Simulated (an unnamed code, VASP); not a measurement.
**Two plane-wave programs on Eu**

File POSCAR:

```
Eu
1.0
   -2.1345527456      2.1345527456      2.1345527456
    2.1345527456     -2.1345527456      2.1345527456
    2.1345527456      2.1345527456     -2.1345527456
Eu
1
Direct
    0.0000000000      0.0000000000      0.0000000000
```

File INCAR.step1:

```
SYSTEM = Eu
PREC     = Accurate       ! precision mode
ENCUT    = 520            ! plane-wave cutoff, eV
ISMEAR   = -1             ! smearing method
SIGMA    = 0.05           ! smearing width, eV
LREAL    = .FALSE.        ! projectors in reciprocal space
LASPH    = .TRUE.         ! aspherical terms in the spheres
NELM     = 150            ! most SCF steps
ISPIN    = 2              ! spin polarisation
MAGMOM   = 7.31           ! initial moments
LMAXMIX  = 6              ! l up to which the mixer works
NBANDS   = 18             ! bands
GGA      = PE             ! functional
ALGO     = Normal         ! electronic algorithm
EDIFF    = 1E-4           ! SCF threshold, eV
LWAVE    = .TRUE.         ! write WAVECAR
LCHARG   = .FALSE.        ! write CHGCAR
```

File INCAR.step2:

```
SYSTEM = Eu
PREC     = Accurate       ! precision mode
ENCUT    = 520            ! plane-wave cutoff, eV
EDIFF    = 1E-6           ! SCF threshold, eV
ISMEAR   = -1             ! smearing method
SIGMA    = 0.05           ! smearing width, eV
LREAL    = .FALSE.        ! projectors in reciprocal space
LASPH    = .TRUE.         ! aspherical terms in the spheres
NELM     = 150            ! most SCF steps
ALGO     = Normal         ! electronic algorithm
ISIF     = 2              ! what is computed and relaxed
LWAVE    = .FALSE.        ! write WAVECAR
LCHARG   = .TRUE.         ! write CHGCAR
ISPIN    = 2              ! spin polarisation
MAGMOM   = 7.31           ! initial moments
LORBIT   = 11             ! projections on sites
LMAXMIX  = 6              ! l up to which the mixer works
METAGGA  = R2SCAN         ! meta-GGA
LMIXTAU  = .TRUE.       
LELF     = .TRUE.         ! ELF
LVHAR    = .TRUE.       
NBANDS   = 18             ! bands
ISTART   = 1
```

File KPOINTS:

```
regular mesh
0
G
  13 13 13
  0 0 0
```

Input for the unnamed code:

```yaml
crystal:
  lattice:
    - [-2.1345527456, 2.1345527456, 2.1345527456]
    - [2.1345527456, -2.1345527456, 2.1345527456]
    - [2.1345527456, 2.1345527456, -2.1345527456]
  atoms:
    - { symbol: Eu, position: [0.0, 0.0, 0.0], spin: 7.31 }
hamiltonian:
  xc: r2scan
  pseudopotentials:
    kind: paw
    paw:
      Eu: "pseudopotentials/Eu.paw"
basis:
  ecutwfc: 500
  fft_grid_basis: typed
kpoints:
  mp_grid: { grid: [13, 13, 13], shift: [0, 0, 0] }
magnetization:
  spin_polarized: true
scf:
  occupations: { method: fermi_dirac, width: 0.05 }
output:
  stress: true
```

Alike in both runs: task single point; functional r2SCAN; k mesh 13 × 13 × 13; occupations fermi-dirac, width 0.05 eV; collinear spin.

|  | VASP | unnamed code |
| --- | --- | --- |
| version | VASP 6.6.1 | unnamed code |
| potentials or method | VASP PAW PBE potentials, release 64 (Eu) | plane waves (500 eV) with PAW, scalar-relativistic |
| plane-wave cutoff (eV) | 520 | 500 |
| valence electrons in the cell | 17 | 17 |

|  | VASP | unnamed code | unnamed code less VASP |
| --- | --- | --- | --- |
| pressure (GPa) | 1.8 | 2.1 | +0.35 |
| net moment per atom (μB) | 7.82 | 7.84 | +0.013 |
| size of the moment on the site where the two differ most (μB) | 6.73 | 7.28 | +0.544 |

VASP's potentials were made for PBE, not for r2SCAN. Site moments also hang on the region over which each program counts them. The unnamed code's warnings: given moment on shells, stability check not made.

Spin-orbit coupling is off throughout.
